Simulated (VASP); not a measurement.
Runs of VASP 6.6.1 on ThSi3. The structure is that of space group Pm-3m (No. 221), or close to it. The cells are those of the table. 

| cell | k mesh | gap on the mesh (eV) | pressure (GPa) |
| --- | --- | --- | --- |
| a = 4.259 Å, 4 atoms | 10 × 10 × 10 | none | -0.2 |
| a = 4.256 Å, 4 atoms | 8 × 8 × 8 | none | -0.2 |
| a = 4.568 Å, 4 atoms | 4 × 4 × 4 | none | (a) |
| a = 4.254 Å, 4 atoms | 4 × 4 × 4 | none | 0.1 |
| a = 4.256 Å, 4 atoms | 10 × 10 × 10 | none | 0.1 |
| a = 4.266 Å, 4 atoms | 4 × 4 × 4 | none | -0.8 |
| a = 4.254 Å, 4 atoms | 10 × 10 × 10 | none | 0.2 |

Alike in all rows: task single point; level PBE; potentials or basis VASP PAW PBE potentials, release 64 (Th, Si); no spin polarisation; cutoff (eV) 500; smearing gaussian 0.1 eV.

Estimate the missing entries.

(a) -13.6.

Caveats: some runs use coarse meshes; spin-orbit coupling is left out, which moves the levels of the heavy elements; the cell stands under tension (at least some runs).

A k mesh can miss the band edges, and the runs leave out spin-orbit coupling on Th.

A gap of «none» marks levels without a gap at the run's occupations.

Cost: 7 timed runs behind this (PBE single point; inputs of 4 atoms) needed 18 to 69 s of wall time each (median 43 s), on one MPI rank of Intel Xeon 8259CL. Launch command: `mpirun -np 1 vasp_std > vasp.out`. The hosts were shared with other jobs, which can slow a run.
